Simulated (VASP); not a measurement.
A run of VASP 6.6.1 is set up as follows.

File INCAR:

```
SYSTEM = BaZrO3
PREC = Accurate
ENCUT = 600
EDIFF = 1E-7
ISMEAR = 0
SIGMA = 0.02
LREAL = .FALSE.
LASPH = .TRUE.
NELM = 120
ALGO = Normal
ISIF = 3
LWAVE = .FALSE.
LCHARG = .FALSE.
GGA = PE
IBRION = 2
NSW = 100
EDIFFG = -0.002
GGA_COMPAT = .FALSE.
NELMIN = 4
```

Contents of KPOINTS:

```
regular mesh
0
G
  6 6 6
  0 0 0
```

The input POSCAR:

```
BaZrO3
1.0
    4.2123871500      0.0000000000      0.0000000000
    0.0000000000      4.2123871500      0.0000000000
    0.0000000000      0.0000000000      4.2123871500
Ba Zr O
1 1 3
Direct
    0.0000000000      0.0000000000      0.0000000000
    0.5000000000      0.5000000000      0.5000000000
    0.5000000000      0.0000000000      0.5000000000
    0.5000000000      0.5000000000      0.0000000000
    0.0000000000      0.5000000000      0.5000000000
```

Potentials or basis: VASP PAW PBE potentials, release 64 (Ba_sv, Zr_sv, O).

The run is started by

```sh
$ cat potpaw_PBE.64/Ba_sv/POTCAR potpaw_PBE.64/Zr_sv/POTCAR potpaw_PBE.64/O/POTCAR > POTCAR
$ mpirun -np 1 vasp_std > vasp.out
```

(1) What does it give for the relaxed volume?

(2) Estimate the band gap on the k mesh.

Answers

(1) 15.19 Å³/atom.

(2) 3.12 eV (least direct gap 3.38 eV).

Caveat: spin-orbit coupling is left out, which moves the levels of the heavy elements.

Time and hardware: the PBE cell relaxation behind this (5 atoms in its input) needed 3.5 min (wall time) on one MPI rank of Intel Xeon 8481C. The host was shared with other jobs, which can slow a run.
